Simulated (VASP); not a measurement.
# Mo3P4 (R-3m) in VASP: single point with PBE

Aim: the single point of Mo3P4 with PBE.

All numbers are computed with VASP 6.6.1; they aren't measurements. Logs are shortened: lines on timing, memory, paths and dates and some standing lists are left out, and cuts for length are marked.

### 1 The cell of the first run

The typed cell holds 7 atoms: a = 4.886 Å, b = 4.886 Å, c = 4.886 Å, α = 89.96°, β = 89.96°, γ = 89.96°.

The cell was generated, and may not be a known phase.

### 2 Single point, PBE

INCAR

```
  PREC = Accurate
  ENCUT = 520
  EDIFF = 1E-6
  ISMEAR = 0
  SIGMA = 0.1
  LREAL = F
  LASPH = T
  NELM = 100
  ALGO = Normal
  ISIF = 2
  LWAVE = F
  LCHARG = F
  GGA = PE
  NBANDS = 40
```

KPOINTS

```
regular mesh
0
Gamma
  12 12 12
```

POSCAR

```
Mo3P4
1.0
    3.4538752433      1.9940958015      2.8227763635
   -3.4538752433      1.9940958015      2.8227763635
    0.0000000000     -3.9881916029      2.8227763635
Mo P
3 4
Direct
    0.0000000000      0.0000000000      0.5000000000
    0.5000000000      0.0000000000      0.0000000000
    0.0000000000      0.5000000000      0.0000000000
    0.0000000000      0.0000000000      0.0000000000
    0.5000000000      0.5000000000      0.0000000000
    0.0000000000      0.5000000000      0.5000000000
    0.5000000000      0.0000000000      0.5000000000
```

Potentials or basis: VASP PAW PBE potentials, release 64 (Mo_sv, P).

Launch:

```sh
$ cat potpaw_PBE.64/Mo_sv/POTCAR potpaw_PBE.64/P/POTCAR > POTCAR
$ mpirun -np 1 vasp_std > vasp.out
```

OUTCAR:

```text
PREC = Accurate
   ENCUT = 520
   EDIFF = 1E-6
   ISMEAR = 0
   LREAL = F
   LASPH = T
   NELM = 100
   ISIF = 2
   GGA = PE

 ion  position               nearest neighbor table
   1  0.000  0.000  0.500-   4 2.44   4 2.44   7 2.44   6 2.44   6 2.44   7 2.44   3 3.45   3 3.45
                             2 3.45   2 3.45   3 3.46   2 3.46   3 3.46   2 3.46
   2  0.500  0.000  0.000-   7 2.44   7 2.44   4 2.44   5 2.44   5 2.44   4 2.44   3 3.45   3 3.45
                             1 3.45   1 3.45   1 3.46   1 3.46   3 3.46   3 3.46
   3  0.000  0.500  0.000-   6 2.44   6 2.44   4 2.44   5 2.44   4 2.44   5 2.44   2 3.45   2 3.45
                             1 3.45   1 3.45   1 3.46   1 3.46   2 3.46   2 3.46
   4  0.000  0.000  0.000-   1 2.44   1 2.44   3 2.44   2 2.44   3 2.44   2 2.44
   5  0.500  0.500  0.000-   2 2.44   3 2.44   2 2.44   3 2.44
   6  0.000  0.500  0.500-   3 2.44   3 2.44   1 2.44   1 2.44
   7  0.500  0.000  0.500-   2 2.44   2 2.44   1 2.44   1 2.44

  LATTYP: Found a trigonal (rhomboedric) cell.
 ALAT       =     4.8860759982
 COS(alpha) =     0.0006379507

  Lattice vectors:

 A1 = (   3.4538752433,   1.9940958015,   2.8227763635)
 A2 = (  -3.4538752433,   1.9940958015,   2.8227763635)
 A3 = (   0.0000000000,  -3.9881916029,   2.8227763635)

Analysis of symmetry for initial positions (statically):
=====================================================================
 Subroutine PRICEL returns:
 Original cell was already a primitive cell.

 Routine SETGRP: Setting up the symmetry group for a
 trigonal (rhombohedral) supercell.

 Subroutine GETGRP returns: Found 12 space group operations
 (whereof 12 operations were pure point group operations)
 out of a pool of 12 trial point group operations.

The static configuration has the point symmetry D_3d.

Analysis of symmetry for dynamics (positions and initial velocities):
=====================================================================
 Subroutine PRICEL returns:
 Original cell was already a primitive cell.

 Routine SETGRP: Setting up the symmetry group for a
 trigonal (rhombohedral) supercell.

 Subroutine GETGRP returns: Found 12 space group operations
 (whereof 12 operations were pure point group operations)
 out of a pool of 12 trial point group operations.

The dynamic configuration has the point symmetry D_3d.

 Subroutine INISYM returns: Found 12 space group operations
 (whereof 12 operations are pure point group operations),
 and found     1 'primitive' translations

----------------------------------------------------------------------------------------

                                     Primitive cell

  volume of cell :     116.6488

  direct lattice vectors                    reciprocal lattice vectors
     3.453875243  1.994095802  2.822776364     0.144764928  0.083580070  0.118087050
    -3.453875243  1.994095802  2.822776364    -0.144764928  0.083580070  0.118087050
     0.000000000 -3.988191603  2.822776364     0.000000000 -0.167160140  0.118087050

  length of vectors
     4.886075998  4.886075998  4.886075998     0.204663294  0.204663294  0.204663294

  position of ions in fractional coordinates (direct lattice)
     0.000000000  0.000000000  0.500000000
     0.500000000  1.000000000  0.000000000
     1.000000000  0.500000000  0.000000000
     0.000000000  0.000000000  0.000000000
     0.500000000  0.500000000  0.000000000
     1.000000000  0.500000000  0.500000000
     0.500000000  1.000000000  0.500000000

  ion indices of the primitive-cell ions
   primitive index   ion index
                 1           1
                 2           2
                 3           3
                 4           4
                 5           5
                 6           6
                 7           7

----------------------------------------------------------------------------------------

 KPOINTS: regular mesh

Automatic generation of k-mesh.
 Grid dimensions read from file:
 generate k-points for:   12   12   12

 Generating k-lattice:

  Cartesian coordinates                     Fractional coordinates (reciprocal lattice)
     0.012063744  0.006965006  0.009840587     0.083333333 -0.000000000 -0.000000000
    -0.012063744  0.006965006  0.009840587    -0.000000000  0.083333333 -0.000000000
     0.000000000 -0.013930012  0.009840587    -0.000000000 -0.000000000  0.083333333

  Length of vectors
     0.017055274  0.017055274  0.017055274

  Shift w.r.t. Gamma in fractional coordinates (k-lattice)
     0.000000000  0.000000000  0.000000000

 Subroutine IBZKPT returns following result:
 ===========================================

 Found    189 irreducible k-points:

 Following reciprocal coordinates:
            Coordinates               Weight
  0.000000  0.000000  0.000000      1.000000
  0.083333 -0.000000  0.000000      6.000000
  0.166667  0.000000  0.000000      6.000000
  0.250000  0.000000 -0.000000      6.000000
  0.333333  0.000000  0.000000      6.000000
  0.416667  0.000000  0.000000      6.000000
[... 16 lines left out ...]
  0.500000  0.166667 -0.000000     12.000000
 -0.416667  0.166667  0.000000     12.000000
 [... further k-points ...]
   k-points           NKPTS =    189   k-points in BZ     NKDIM =    189   number of bands    NBANDS=     40
   number of dos      NEDOS =    301   number of ions     NIONS =      7
   total plane-waves  NPLWV =  46656
   dimension x,y,z NGX =    36 NGY =   36 NGZ =   36
   dimension x,y,z NGXF=    72 NGYF=   72 NGZF=   72
   ions per type =               3   4
   NGX,Y,Z   is equivalent  to a cutoff of  12.25, 12.25, 12.25 a.u.
   NGXF,Y,Z  is equivalent  to a cutoff of  24.50, 24.50, 24.50 a.u.
 SYSTEM =  unknown system
   PREC   = accura    normal or accurate (medium, high low for compatibility)
   ISTART =      0    job   : 0-new  1-cont  2-samecut
   ICHARG =      2    charge: 1-file 2-atom 10-const
   ISPIN  =      1    spin polarized calculation?
   LNONCOLLINEAR =      F non collinear calculations
   LSORBIT =      F    spin-orbit coupling
   LASPH  =      T    aspherical Exc in radial PAW
   ENCUT  =  520.0 eV  38.22 Ry    6.18 a.u.   9.08  9.08  9.08*2*pi/ulx,y,z
   NELM   =    100;   NELMIN=  2; NELMDL= -5     # of ELM steps
   EDIFF  = 0.1E-05   stopping-criterion for ELM
   LREAL  =      F    real-space projection
   EDIFFG = 0.1E-04   stopping-criterion for IOM
   NSW    =      0    number of steps for IOM
   IBRION =     -1    ionic relax: 0-MD 1-quasi-New 2-CG
   NFREE  =      0    steps in history (QN), initial steepest desc. (CG)
   ISIF   =      2    stress and relaxation
   ISYM   =      2    0-nonsym 1-usesym 2-fastsym
   POTIM  = 0.5000    time-step for ionic-motion
   TEBEG  =    0.0;   TEEND  =   0.0 temperature during run
   PSTRESS=    0.0 pullay stress
   NELECT =      62.0000    total number of electrons
   NUPDOWN=      -1.0000    fix difference up-down
   EMIN   =  10.00;   EMAX   =-10.00  energy-range for DOS
   EFERMI =   0.00;   METHOD = LEGACY
   ISMEAR =     0;   SIGMA  =   0.10  broadening in eV -4-tet -1-fermi 0-gaus
   EFERMI_NEDOS =   21; number of points for ismear=-14 and -15
   IALGO  =     38    algorithm
   IMIX   =      4    mixing-type and parameters
     AMIX     =   0.40;   BMIX     =  1.00
     AMIX_MAG =   1.60;   BMIX_MAG =  1.00
  volume/ion in A,a.u.               =      16.66       112.46
  Fermi-wavevector in a.u.,A,eV,Ry     =   1.326107  2.505979 23.926662  1.758560
  Thomas-Fermi vector in A             =   2.455518
   LORBIT       =      0    0 simple, 1 ext, 2 COOP (PROOUT), +10 PAW based schemes
   GGA     = PE    functional components
   LHFCALC =     F    Hartree Fock is set to
   AEXX    =    0.0000 exact exchange contribution
   IVDW    =     0    specifies the selected vdW correction
   LEPSILON=     F    determine dielectric tensor
   LRPA    =     F    only Hartree local field effects (RPA)
 non-spin polarized calculation
 Gauss-broadening in eV      SIGMA  =   0.10
  energy-cutoff  :      520.00
  volume of cell :      116.65
 maximum number of plane-waves:      3178
   NGX = 19   NGY = 19   NGZ = 19

 number of electron      61.9999985 magnetization

 Free energy of the ion-electron system (eV)
  ---------------------------------------------------
  ext. energy  EPLUGINS =         0.00000000
  ---------------------------------------------------
  free energy    TOTEN  =       -54.38357135 eV

  energy without entropy =      -54.35209713  energy(sigma->0) =      -54.36783424

 E-fermi :   9.4833     XC(G=0): -11.5260

 val. band max:        9.4813677273   @ k =   0.5000   0.5000   0.2500
 cond. band min:       9.4838608187   @ k =   0.5000   0.5000   0.2500
 fundamental gap:      0.0024930914
 Fermi energy:         9.4832785476

 k-point     1 :       0.0000    0.0000    0.0000
  band No.  band energies     occupation
      1     -51.9881      2.00000
      2     -51.9685      2.00000
      3     -51.9685      2.00000
      4     -26.2905      2.00000
      5     -26.2898      2.00000
      6     -26.2898      2.00000
[... 32 lines left out ...]
     39      10.3591      0.00000
     40      10.3595      0.00000

 k-point     2 :       0.0833   -0.0000    0.0000
  band No.  band energies     occupation
      1     -51.9879      2.00000
      2     -51.9687      2.00000
      3     -51.9684      2.00000
      4     -26.2897      2.00000
      5     -26.2891      2.00000
      6     -26.2889      2.00000
[... 32 lines left out ...]
     39      10.4254      0.00000
     40      10.4266      0.00000

 k-point     3 :       0.1667    0.0000    0.0000
  band No.  band energies     occupation
      1     -51.9870      2.00000
      2     -51.9696      2.00000
      3     -51.9684      2.00000
      4     -26.2876      2.00000
      5     -26.2871      2.00000
      6     -26.2861      2.00000
[... 32 lines left out ...]
     39      10.6477      0.00000
     40      10.6512      0.00000

 k-point     4 :       0.2500    0.0000   -0.0000
  band No.  band energies     occupation
      1     -51.9856      2.00000
      2     -51.9709      2.00000
      3     -51.9684      2.00000
      4     -26.2847      2.00000
      5     -26.2842      2.00000
      6     -26.2819      2.00000
[... 32 lines left out ...]
     39      10.8502      0.00000
     40      10.9793      0.00000
[... 772 lines left out ...]
     39      11.4221      0.00000
     40      11.6269      0.00000

 k-point    23 :       0.5000    0.1667   -0.0000
  band No.  band energies     occupation
      1     -51.9806      2.00000
      2     -51.9749      2.00000
      3     -51.9692      2.00000
      4     -26.3091      2.00000
      5     -26.2757      2.00000
      6     -26.2406      2.00000
[... 32 lines left out ...]
     39      11.4485      0.00000
     40      11.7139      0.00000

 k-point    24 :      -0.4167    0.1667    0.0000
  band No.  band energies     occupation
      1     -51.9814      2.00000
      2     -51.9741      2.00000
      3     -51.9692      2.00000
      4     -26.3087      2.00000
      5     -26.2765      2.00000
      6     -26.2428      2.00000
[... 32 lines left out ...]
     39      11.4219      0.00000
     40      11.6267      0.00000

 [... further k-points ...]
[... 5 lines left out ...]
  --------------------------------------------------------------------------------------
  -------------------------------------------------------------------------------------
  Total        0.0415989      0.0415989      0.0160560      0.0000000      0.0000000     -0.0000000
  in kB        0.5713630      0.5713630      0.2205306      0.0000000      0.0000000     -0.0000000
  external PRESSURE =       0.4544188 kB  Pullay stress =       0.0000000 kB

 VOLUME and BASIS-vectors are now :
 -----------------------------------------------------------------------------
  energy-cutoff  :      520.00
  volume of cell :      116.65
      direct lattice vectors                 reciprocal lattice vectors
     3.453875243  1.994095802  2.822776364     0.144764928  0.083580070  0.118087050
    -3.453875243  1.994095802  2.822776364    -0.144764928  0.083580070  0.118087050
     0.000000000 -3.988191603  2.822776364     0.000000000 -0.167160140  0.118087050

 POSITION                                       TOTAL-FORCE (eV/Angst)
 -----------------------------------------------------------------------------------
      0.00000     -1.99410      1.41139        -0.000000     -0.000000     -0.000000
      1.72694      0.99705      1.41139        -0.000000      0.000000     -0.000000
     -1.72694      0.99705      1.41139         0.000000      0.000000      0.000000
      0.00000      0.00000      0.00000        -0.000000      0.000000      0.000000
      0.00000      1.99410      2.82278        -0.000000      0.000000      0.000000
     -1.72694     -0.99705      2.82278        -0.000000      0.000000     -0.000000
      1.72694     -0.99705      2.82278         0.000000     -0.000000      0.000000
 -----------------------------------------------------------------------------------
    total drift:                                0.000000      0.000000     -0.000000

  FREE ENERGIE OF THE ION-ELECTRON SYSTEM (eV)
  ---------------------------------------------------
  free  energy   TOTEN  =       -54.3835713516 eV

  energy  without entropy=      -54.3520971297  energy(sigma->0) =      -54.36783424
```

It took 4.3 min on 1 thread of Intel Xeon 6975P-C (Granite Rapids), shared host; peak memory 0.68 GiB.

Results:

- Free energy: -54.3836 eV
- Pressure: 0.0 GPa
- Band gap on the k mesh: zero (bands 31 and 32 overlap by 1.52 eV)
